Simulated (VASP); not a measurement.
Set up this calculation in VASP 6.6.1, as the native input.

```yaml
Task: single point
Functional: PBE
Potentials_or_basis: VASP PAW PBE potentials, release 64 (Gd)
Cutoff: 690 eV
k_mesh: 9 × 9 × 5
Occupations: fermi-dirac, width 0.1 eV
Spin: no spin polarisation
Dipole_correction: no
Second_try: not_converged
Further_INCAR_settings: ALGO = All; EDIFF = 1e-06; NBANDS = 25
```

The structure of Gd lies in POSCAR:

```
Gd
1.0
    3.6360000000      0.0000000000      0.0000000000
   -1.8180000000      3.1488680000      0.0000000000
    0.0000000000      0.0000000000      5.7826000000
Gd
2
Direct
    0.3333333333      0.6666666667      0.2500000000
    0.6666666667      0.3333333333      0.7500000000
```

One way to write it, as run:

INCAR

```
SYSTEM = Gd
PREC     = Accurate       ! precision mode
ENCUT    = 690            ! plane-wave cutoff, eV
EDIFF    = 1E-6           ! SCF threshold, eV
ISMEAR   = -1             ! smearing method
SIGMA    = 0.1            ! smearing width, eV
LREAL    = .FALSE.        ! projectors in reciprocal space
LASPH    = .TRUE.         ! aspherical terms in the spheres
NELM     = 300            ! most SCF steps
ALGO     = All            ! electronic algorithm
ISIF     = 2              ! what is computed and relaxed
LWAVE    = .FALSE.        ! write WAVECAR
LCHARG   = .FALSE.        ! write CHGCAR
GGA      = PE             ! functional
NBANDS   = 25             ! bands
GGA_COMPAT= .FALSE.      
LMAXMIX  = 6              ! l up to which the mixer works
ISEARCH  = 1            
KPAR     = 4
```

KPOINTS

```
Automatic mesh
0
G
  9 9 5
  0 0 0
```

Potentials or basis: VASP PAW PBE potentials, release 64 (Gd).

Command:

```sh
$ cat potpaw_PBE.64/Gd/POTCAR > POTCAR
$ mpirun -np 4 vasp_std > vasp.out
```

It gave:

The pressure is -1.1 GPa and the band gap on the k mesh is zero (bands 18 and 19 overlap by 0.09 eV).

Caveat: spin-orbit coupling is left out, which moves the levels of the heavy elements; the run has no spin polarisation; semilocal functionals describe open f shells poorly, which spoils levels, moments and volumes.

Run time: 3.7 min on 4 MPI ranks on AMD EPYC 7R13 Processor (Zen 3), with other jobs on the host, peak memory 0.31 GiB a rank.
